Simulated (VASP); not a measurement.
Fe:

```xyz
2
Lattice="0.0000 2.5145 2.5145 2.5145 0.0000 2.5145 2.5145 2.5145 0.0000" Properties=species:S:1:pos:R:3 pbc="T T T"
Fe    0.6286    0.6286    0.6286
Fe    4.4004    4.4004    4.4004
```

This isn't the form of Fe at room conditions, which is bcc.

| Item | Value |
| --- | --- |
| Program | VASP 6.6.1 |
| Task | relaxation of cell and atoms |
| Functional | PBEsol |
| Potentials or basis | VASP PAW PBE potentials, release 64 (Fe_sv) |
| Cutoff | 600 eV |
| k mesh | 11 × 11 × 11 |
| Occupations | fermi-dirac, width 0.1 eV |
| Spin | no spin polarisation |

At the start: pressure -19.6 GPa; volume 15.90 Å³/atom.

How do energy, volume and symmetry change on relaxing?

Over 4 steps the energy falls by 149.4 meV/atom and the volume is 13.77 Å³/atom (-13.4 %); space group Fd-3m (No. 227, to 0.1 Å) before and after.

The path:
```csv
step,energy change (eV),largest force (eV/Å),pressure (GPa),volume (Å³)
1,0.0000,0.0000,-19.58,31.80
2,0.1082,0.0000,38.48,23.67
3,-0.2985,0.0000,-0.81,27.64
4,-0.2988,0.0000,-0.11,27.54
```

Final structure:
```
Fe
1.0
     0.00000    2.39692    2.39692
     2.39692    0.00000    2.39692
     2.39692    2.39692    0.00000
Fe
2
Direct
  0.12500 0.12500 0.12500
  0.87500 0.87500 0.87500
```

Caveat: the PAW data sets were made with another functional, which shifts forces and pressure a little; the run has no spin polarisation.

Timing: the PBEsol cell relaxation behind this (2 atoms in its input) took 2.4 min on one MPI rank of AMD EPYC 7R43 (Zen 3). Launch command: `mpirun -np 1 vasp_std > vasp.out`. The host was shared with other jobs, which can slow a run.
